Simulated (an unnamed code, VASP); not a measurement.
## Two plane-wave programs on Cs2SnI6

File POSCAR:

```
Cs2SnI6
1.0
    0.0000000000      5.7995301319      5.7995301319
    5.7995301319      0.0000000000      5.7995301319
    5.7995301319      5.7995301319      0.0000000000
Cs Sn I
2 1 6
Direct
    0.2500000000      0.2500000000      0.2500000000
    0.7500000000      0.7500000000      0.7500000000
    0.0000000000      0.0000000000      0.0000000000
    0.2436476537      0.7563523463      0.7563523463
    0.2436476537      0.7563523463      0.2436476537
    0.7563523463      0.2436476537      0.7563523463
    0.7563523463      0.2436476537      0.2436476537
    0.7563523463      0.7563523463      0.2436476537
    0.2436476537      0.2436476537      0.7563523463
```

Contents of INCAR.step1:

```
ALGO     = Normal         # electronic algorithm
EDIFF    = 1E-5           # SCF threshold, eV
ENCUT    = 550            # plane-wave cutoff, eV
GGA      = PE             # functional
GGA_COMPAT= False        
ISMEAR   = 0              # smearing method
LASPH    = True           # aspherical terms in the spheres
LCHARG   = False          # write CHGCAR
LREAL    = False          # projectors in reciprocal space
LWAVE    = True           # write WAVECAR
NBANDS   = 47             # bands
NELM     = 120            # most SCF steps
PREC     = Accurate       # precision mode
SIGMA    = 0.01           # smearing width, eV
```

Contents of INCAR.step2:

```
ALGO     = Normal         # electronic algorithm
EDIFF    = 1E-6           # SCF threshold, eV
ENCUT    = 550            # plane-wave cutoff, eV
GGA_COMPAT= False        
ISIF     = 2              # what is computed and relaxed
ISMEAR   = 0              # smearing method
ISTART   = 1            
LASPH    = True           # aspherical terms in the spheres
LCHARG   = False          # write CHGCAR
LMIXTAU  = True         
LREAL    = False          # projectors in reciprocal space
LWAVE    = False          # write WAVECAR
METAGGA  = R2SCAN         # meta-GGA
NBANDS   = 47             # bands
NELM     = 120            # most SCF steps
PREC     = Accurate       # precision mode
SIGMA    = 0.01           # smearing width, eV
```

Contents of KPOINTS:

```
k-points
0
Gamma
  4 4 4
```

Input for the unnamed code:

```yaml
crystal:
  lattice:
    - [0.0, 5.7995301319, 5.7995301319]
    - [5.7995301319, 0.0, 5.7995301319]
    - [5.7995301319, 5.7995301319, 0.0]
  atoms:
    - { symbol: Cs, position: [0.25, 0.25, 0.25] }
    - { symbol: Cs, position: [0.75, 0.75, 0.75] }
    - { symbol: Sn, position: [0.0, 0.0, 0.0] }
    - { symbol: I, position: [0.2436476537, 0.7563523463, 0.7563523463] }
    - { symbol: I, position: [0.2436476537, 0.7563523463, 0.2436476537] }
    - { symbol: I, position: [0.7563523463, 0.2436476537, 0.7563523463] }
    - { symbol: I, position: [0.7563523463, 0.2436476537, 0.2436476537] }
    - { symbol: I, position: [0.7563523463, 0.7563523463, 0.2436476537] }
    - { symbol: I, position: [0.2436476537, 0.2436476537, 0.7563523463] }
kpoints:
  mp_grid: { grid: [4, 4, 4] }
hamiltonian:
  xc: r2scan
scf:
  occupations: { method: fixed }
  n_extra_bands: 6
output:
  forces: true
  stress: true
  eigenvalues: true
```

Alike in both runs: task single point; functional r2SCAN; k mesh 4 × 4 × 4; no spin polarisation.

|  | VASP | unnamed code |
| --- | --- | --- |
| version | VASP 6.6.1 | unnamed code |
| potentials or method | VASP PAW PBE potentials, release 64 (Cs_sv, Sn_d, I) | plane waves, PAW |
| plane-wave cutoff (eV) | 550 | 500 |
| occupations | gaussian, width 0.01 eV | fixed |
| valence electrons in the cell | 74 | 134 |

```csv
,VASP,unnamed code,unnamed code less VASP
gap on the k mesh at the Fermi level (eV),0.55,0.55,+0.003
pressure (GPa),1.5,1.5,-0.01
rms of the force components (eV/Å),0.181,0.180,-0.0012
```

VASP's potentials were made for PBE, not for r2SCAN. Atom by atom the forces differ by 0.001 eV/Å (rms over components). VASP's potentials hold 74 valence electrons a cell and the unnamed code's 134, so a difference there can come from the potentials and not from the codes.

Neither program's run includes spin-orbit coupling.

How long it took:

|  | unnamed code | VASP |
| --- | --- | --- |
| wall time | 17 s | not given |
| run on | 2 threads | 1 core |
| processor | Arm Neoverse V2 | virtual AMD Turin |
| launch command | `dft run input.yaml --threads 2 --pin off --max-ram 3686MiB --backend cpu --events-out ev --progress --plain --runs-dir out` | `mpirun -np 1 vasp_std > vasp.out` |

Each time is that of a single run on a shared host, so it is rough. A run may also have computed things that aren't shown. The unnamed code was a development build. These times show the scale of the cost.
